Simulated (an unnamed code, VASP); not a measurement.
## One calculation of PbSe, two programs

POSCAR

```
PbSe
1.0
    0.0000000000      3.4232041400      3.4232041400
    3.5358275562      0.0000000000      3.4232041400
    3.5358275562      3.4232041400      0.0000000000
Pb Se
1 1
Direct
    0.0000000000      0.0000000000      0.0000000000
    0.2500000000      0.2500000000      0.2500000000
```

Contents of INCAR.step1:

```
SYSTEM = PbSe
ALGO = Normal
EDIFF = 1E-5
ENCUT = 400
GGA = PE
GGA_COMPAT = .FALSE.
ISIF = 2
ISMEAR = 0
LASPH = .TRUE.
LCHARG = .FALSE.
LREAL = .FALSE.
LWAVE = .TRUE.
NBANDS = 17
NELM = 120
PREC = Accurate
SIGMA = 0.01
```

Contents of INCAR.step2:

```
SYSTEM = PbSe
ALGO = Normal
EDIFF = 1E-6
ENCUT = 400
GGA = PE
GGA_COMPAT = .FALSE.
HFSCREEN = 0.2079
ISIF = 2
ISMEAR = 0
ISTART = 1
LASPH = .TRUE.
LCHARG = .FALSE.
LHFCALC = .TRUE.
LREAL = .FALSE.
LWAVE = .FALSE.
NBANDS = 17
NELM = 120
PREC = Accurate
PRECFOCK = Normal
SIGMA = 0.01
```

The input KPOINTS:

```
k-points
0
G
  4 4 4
  0 0 0
```

Input for the unnamed code:

```yaml
crystal:
  lattice:
    - [0.0, 3.42320414, 3.42320414]
    - [3.5358275562, 0.0, 3.42320414]
    - [3.5358275562, 3.42320414, 0.0]
  atoms:
    - { symbol: Pb, position: [0.0, 0.0, 0.0] }
    - { symbol: Se, position: [0.25, 0.25, 0.25] }
kpoints:
  mp_grid: { grid: [4, 4, 4] }
  band_path:
    path:
      - [0.0, 0.0, 0.0]
      - [-0.5, -0.5, 0.0]
      - [-0.375, -0.375, 0.25]
      - [-0.375, 0.0, 0.375]
      - [0.0, 0.0, 0.5]
      - [-0.5, -0.25, 0.25]
    npoints: 1
hamiltonian:
  xc: hse06
scf:
  occupations: { method: fixed }
  n_extra_bands: 4
output:
  forces: true
  stress: true
  eigenvalues: true
```

Change from the starting cell: uniaxial_x strain +3.3%.

Alike in both runs: task single point; functional HSE06; k mesh 4 × 4 × 4; no spin polarisation.

|  | VASP | unnamed code |
| --- | --- | --- |
| version | VASP 6.6.1 | unnamed code |
| potentials or method | VASP PAW PBE potentials, release 64 (Pb_d, Se) | plane waves, PAW |
| plane-wave cutoff (eV) | 400 | 420 |
| occupations | gaussian, width 0.01 eV | fixed |
| valence electrons in the cell | 20 | 30 |

```tsv
	VASP	unnamed code	unnamed code less VASP
gap on the k mesh at the Fermi level (eV)	1.10	1.09	-0.010
pressure (GPa)	-1.0	-0.9	+0.07
traceless stress, the component that is largest in VASP (GPa)	-0.14	-0.14	+0.003
```

VASP's potentials hold 20 valence electrons a cell and the unnamed code's 30, so a difference there can come from the potentials and not from the codes. The unnamed code's warnings: stress exchange threshold loose, stress scf threshold loose.

Spin-orbit coupling is off throughout.
